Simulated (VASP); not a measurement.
Set up this calculation in VASP 6.6.1, as the native input.

- Task: single point
- Functional: PBE
- Dispersion: D3(BJ)
- Potentials or basis: VASP PAW PBE potentials, release 64 (Al, N)
- Cutoff: 520 eV
- k mesh: 9 × 9 × 1
- Occupations: gaussian, width 0.05 eV
- Spin: no spin polarisation
- Dipole correction: yes
- Further INCAR settings: ALGO = Normal; EDIFF = 1e-06; NBANDS = 16; NELMDL = -8

The structure of AlN lies in POSCAR:

```
AlN
1.0
    3.1210849907      0.0000000000      0.0000000000
   -1.5605424954      2.7029388893      0.0000000000
    0.0000000000      0.0000000000     17.5000000000
Al N
2 2
Direct
    0.3333333333      0.6666666667      0.2571428571
    1.0000000000      0.0000000000      0.4725714286
    0.6666666667      0.3333333333      0.2571428571
    0.6666666667      0.3333333333      0.4725714286
```

This cell differs from its parent crystal: layers slid over each other.

The input as run:

INCAR

```
  ALGO = Normal
  DIPOL = 0.5 0.5 0.365
  EDIFF = 1E-6
  ENCUT = 520
  GGA = PE
  GGA_COMPAT = F
  IDIPOL = 3
  ISIF = 2
  ISMEAR = 0
  IVDW = 12
  LASPH = T
  LCHARG = T
  LDIPOL = T
  LELF = T
  LREAL = F
  LVACPOTAV = T
  LVHAR = T
  LWAVE = F
  NBANDS = 16
  NELM = 120
  NELMDL = -8
  PREC = Accurate
  SIGMA = 0.05
```

KPOINTS

```
k-points
0
Gamma
  9 9 1
```

Potentials or basis: VASP PAW PBE potentials, release 64 (Al, N).

Run with:

```sh
$ cat potpaw_PBE.64/Al/POTCAR potpaw_PBE.64/N/POTCAR > POTCAR
$ mpirun -np 1 vasp_std > vasp.out
```

Results of the run:

```
Largest force              : 0.062 eV/Å
Band gap on the k mesh     : 2.30 eV (least direct gap 3.22 eV)
Dispersion energy per atom : -0.129 eV
```

Caveat: the cell differs from its parent crystal (layers slid over each other).

Run time: 45 s on 1 thread of Intel Xeon 8481C, with other jobs on the host, peak memory 0.27 GiB.
